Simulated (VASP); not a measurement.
Set up this calculation in VASP 6.6.1, as the native input.

| Quantity | Value |
| --- | --- |
| Task | single point |
| Functional | PBE |
| Potentials or basis | VASP PAW PBE potentials, release 64 (Sn_d, Br) |
| Cutoff | 500 eV |
| k mesh | 4 × 4 × 4 |
| Occupations | gaussian, width 0.2 eV |
| Spin | no spin polarisation |
| Dipole correction | no |
| Further INCAR settings | ALGO = Normal; EDIFF = 1e-06; NBANDS = 26 |

The structure of SnBr3 lies in POSCAR:

```
SnBr3
1.0
    6.2853788516      0.0000000000      0.0000000000
   -3.1426894258      5.4432977579      0.0000000000
    0.0000000000      0.0000000000      5.7831207553
Sn Br
1 3
Direct
    0.0000000000      0.0000000000      0.5000000000
    0.5000000000      0.0000000000      0.5000000000
    0.0000000000      0.5000000000      0.5000000000
    0.5000000000      0.5000000000      0.5000000000
```

The cell was generated, and may not be a known phase.

One way to write it, as run:

INCAR

```
SYSTEM = SnBr3
PREC = Accurate
ENCUT = 500
EDIFF = 1E-6
ISMEAR = 0
SIGMA = 0.2
LREAL = .False.
LASPH = .True.
NELM = 120
ALGO = Normal
ISIF = 2
LWAVE = .False.
LCHARG = .False.
GGA = PE
NBANDS = 26
GGA_COMPAT = .False.
```

KPOINTS

```
Automatic mesh
0
Gamma
  4 4 4
  0 0 0
```

Potentials or basis: VASP PAW PBE potentials, release 64 (Sn_d, Br).

The run is started by

```bash
$ cat potpaw_PBE.64/Sn_d/POTCAR potpaw_PBE.64/Br/POTCAR > POTCAR
$ mpirun -np 1 vasp_std > vasp.out
```

Results of the run:

```
Pressure               : 0.3 GPa
Band gap on the k mesh : zero (an odd number of electrons rules out a gap without spin polarisation)
```

Caveat: spin-orbit coupling is left out, which moves the levels of the heavy elements; an odd number of electrons without spin polarisation forces a metal; a magnetic or distorted state may lie lower.

Wall time 98 s on 1 thread of Intel Xeon 8481C, with other jobs on the host, peak memory 0.31 GiB.
